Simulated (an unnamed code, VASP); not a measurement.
# Rb: VASP beside the unnamed code

The input INCAR:

```
SYSTEM = Rb
PREC = Accurate
ENCUT = 600
EDIFF = 1E-7
ISMEAR = 0
SIGMA = 0.1
LREAL = .False.
LASPH = .True.
NELM = 80
ALGO = Fast
ISIF = 3
LWAVE = .False.
LCHARG = .False.
GGA = PS
IBRION = 2
NSW = 100
EDIFFG = -0.005
```

File KPOINTS:

```
Automatic mesh
0
Gamma
  12 12 12
  0 0 0
```

The input POSCAR:

```
Rb
1.0
   -2.8573522396      2.8573522396      2.6545287614
    2.8573522396     -2.8573522396      2.6545287614
    2.8573522396      2.8573522396     -2.6545287614
Rb
1
Direct
    0.0000000000      0.0000000000      0.0000000000
```

Input for the unnamed code:

```yaml
crystal:
  lattice:
    - [-2.8573521507, 2.8573521507, 2.6545286674]
    - [2.8573521507, -2.8573521507, 2.6545286674]
    - [2.8573521507, 2.8573521507, -2.6545286674]
  atoms:
    - { symbol: Rb, position: [0.0, 0.0, 0.0] }
basis:
  ecutwfc: 420
kpoints:
  mp_grid: { grid: [12, 12, 12] }
hamiltonian:
  xc: pbesol
scf:
  occupations: { method: gaussian, width: 0.1 }
output:
  forces: true
  stress: true
  eigenvalues: true
relax:
  adjacent_minimum: "off"
  f_tol: 0.005
  max_steps: 80
  cell: { stress_tol: 0.05 }
```

Alike in both runs: task relaxation of cell and atoms; functional PBEsol; k mesh 12 × 12 × 12; occupations gaussian, width 0.1 eV; no spin polarisation.

```csv
,VASP,unnamed code
version,VASP 6.6.1,unnamed code
potentials or method,"VASP PAW PBE potentials, release 64 (Rb_sv)","scalar-relativistic, plane waves, PAW"
plane-wave cutoff (eV),600,420
valence electrons in the cell,9,9
```

|  | VASP | unnamed code | unnamed code less VASP |
| --- | --- | --- | --- |
| gap on the k mesh at the Fermi level, each at its own relaxed structure (eV) | none | none | - |
| relaxed volume (Å³/atom) | 86.50 | 86.69 | +0.192 |
| relaxed length of the cell vector where the two differ most in proportion (Å) | 4.828 | 4.835 | +0.0068 |

VASP's potentials were made for PBE, not for PBEsol. A gap of «none» marks a metal or a gap that the smearing closes.

Time and hardware:

- unnamed code: 6.2 s of wall time on 1 thread (processor not recorded), started by `dft run input.yaml --threads 1 --pin off --max-ram 1331MiB --backend cpu --events-out ev --progress --plain --runs-dir out`.

Each run was timed once on a shared host, so it is rough. The unnamed code's time covers its whole relaxation, of 2 steps. The unnamed code was a development build. These times show the scale of the cost.
